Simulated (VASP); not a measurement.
Wanted: the native input for a VASP 6.6.1 run.

```
Task                   : single point
Functional             : RPBE
Potentials or basis    : VASP PAW PBE potentials, release 64 (K_sv)
Cutoff                 : 520 eV
k mesh                 : 8 × 8 × 6
Occupations            : fermi-dirac, width 0.1 eV
Spin                   : no spin polarisation
Dipole correction      : no
Further INCAR settings : ALGO = Normal; EDIFF = 1e-06; NBANDS = 16; ISYM = 0
```

The structure of K lies in POSCAR:

```
K
1.0
   -2.7270771836      3.2920724995      2.3834666001
    3.2920724995     -2.7270771836      2.3834666001
    5.4725930437      5.4725930437     -1.3486766441
K
2
Direct
    0.0383215905      0.9616784095      1.0000000000
    0.7116784095      0.2883215905      0.5000000000
```

These files were run (other wordings do the same):

INCAR

```
PREC     = Accurate       # precision mode
ENCUT    = 520            # plane-wave cutoff, eV
EDIFF    = 1E-6           # SCF threshold, eV
ISMEAR   = -1             # smearing method
SIGMA    = 0.1            # smearing width, eV
LREAL    = F              # projectors in reciprocal space
LASPH    = T              # aspherical terms in the spheres
NELM     = 100            # most SCF steps
ALGO     = Normal         # electronic algorithm
ISIF     = 2              # what is computed and relaxed
LWAVE    = F              # write WAVECAR
LCHARG   = F              # write CHGCAR
GGA      = RP             # functional
ISYM     = 0            
NBANDS   = 16             # bands
```

KPOINTS

```
Automatic mesh
0
Gamma
  8 8 6
```

Potentials or basis: VASP PAW PBE potentials, release 64 (K_sv).

Command:

```sh
$ cat potpaw_PBE.64/K_sv/POTCAR > POTCAR
$ mpirun -np 1 vasp_std > vasp.out
```

It gave:

```
Pressure               : 0.0 GPa
Band gap on the k mesh : zero (band 9 reaches 0.79 eV, above the bottom of band 10 at -1.54 eV)
```

Caveat: the PAW data sets were made with another functional, which shifts forces and pressure a little.

It took 4.9 min on 1 thread of Intel Xeon 6975P-C, on a shared host, peak memory 0.54 GiB.
